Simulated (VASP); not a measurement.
Set up this calculation in VASP 6.6.1, as the native input.

```
Task                   : single point
Functional             : r2SCAN
Potentials or basis    : VASP PAW PBE potentials, release 64 (Mg, O)
Cutoff                 : 660 eV
k mesh                 : 6 × 6 × 4
Occupations            : methfessel-paxton, width 0.05 eV
Spin                   : no spin polarisation
Dipole correction      : no
Further INCAR settings : ALGO = Normal; EDIFF = 1e-06; NBANDS = 16
```

The system is MgO.

```
CELL_PARAMETERS angstrom
3.28822 0.00000 0.00000
-1.64411 2.84768 0.00000
0.00000 0.00000 5.03437
ATOMIC_POSITIONS crystal
Mg 0.33333 0.66667 0.99016
Mg 0.66667 0.33333 0.49016
O 0.33333 0.66667 0.38484
O 0.66667 0.33333 0.88484
```

These files were run (other wordings do the same):

POSCAR

```
MgO
1.0
    3.2882172536      0.0000000000      0.0000000000
   -1.6441086268      2.8476796748      0.0000000000
    0.0000000000      0.0000000000      5.0343661375
Mg O
2 2
Direct
    0.3333333333      0.6666666667     -0.0098385294
    0.6666666667      0.3333333333      0.4901614706
    0.3333333333      0.6666666667      0.3848385294
    0.6666666667      0.3333333333      0.8848385294
```

INCAR.step1

```
PREC     = Accurate       # precision mode
ENCUT    = 660            # plane-wave cutoff, eV
ISMEAR   = 1              # smearing method
SIGMA    = 0.05           # smearing width, eV
LREAL    = False          # projectors in reciprocal space
LASPH    = True           # aspherical terms in the spheres
NELM     = 120            # most SCF steps
NBANDS   = 16             # bands
GGA      = PE             # functional
ALGO     = Normal         # electronic algorithm
EDIFF    = 1E-5           # SCF threshold, eV
LWAVE    = True           # write WAVECAR
LCHARG   = False          # write CHGCAR
GGA_COMPAT= False
```

INCAR.step2

```
PREC     = Accurate       # precision mode
ENCUT    = 660            # plane-wave cutoff, eV
EDIFF    = 1E-6           # SCF threshold, eV
ISMEAR   = 1              # smearing method
SIGMA    = 0.05           # smearing width, eV
LREAL    = False          # projectors in reciprocal space
LASPH    = True           # aspherical terms in the spheres
NELM     = 120            # most SCF steps
ALGO     = Normal         # electronic algorithm
ISIF     = 2              # what is computed and relaxed
LWAVE    = False          # write WAVECAR
LCHARG   = False          # write CHGCAR
METAGGA  = R2SCAN         # meta-GGA
LMIXTAU  = True         
NBANDS   = 16             # bands
ISTART   = 1            
GGA_COMPAT= False
```

KPOINTS

```
regular mesh
0
Gamma
  6 6 4
```

Potentials or basis: VASP PAW PBE potentials, release 64 (Mg, O).

The run is started by

```console
$ cat potpaw_PBE.64/Mg/POTCAR potpaw_PBE.64/O/POTCAR > POTCAR
$ cp INCAR.step1 INCAR
$ mpirun -np 1 vasp_std > vasp.out
$ cp INCAR.step2 INCAR
$ mpirun -np 1 vasp_std > vasp.out
```

Results of the run:

* Pressure: -0.8 GPa
* Largest force: 0.003 eV/Å
* Band gap on the k mesh: 4.21 eV

Caveat: the structure was generated, so it needn't be the stable form of MgO; the PAW data sets were made with another functional, which shifts forces and pressure a little.

It took 64 s on 1 thread of Intel Xeon 8259CL, with other jobs on the host, peak memory 0.19 GiB.
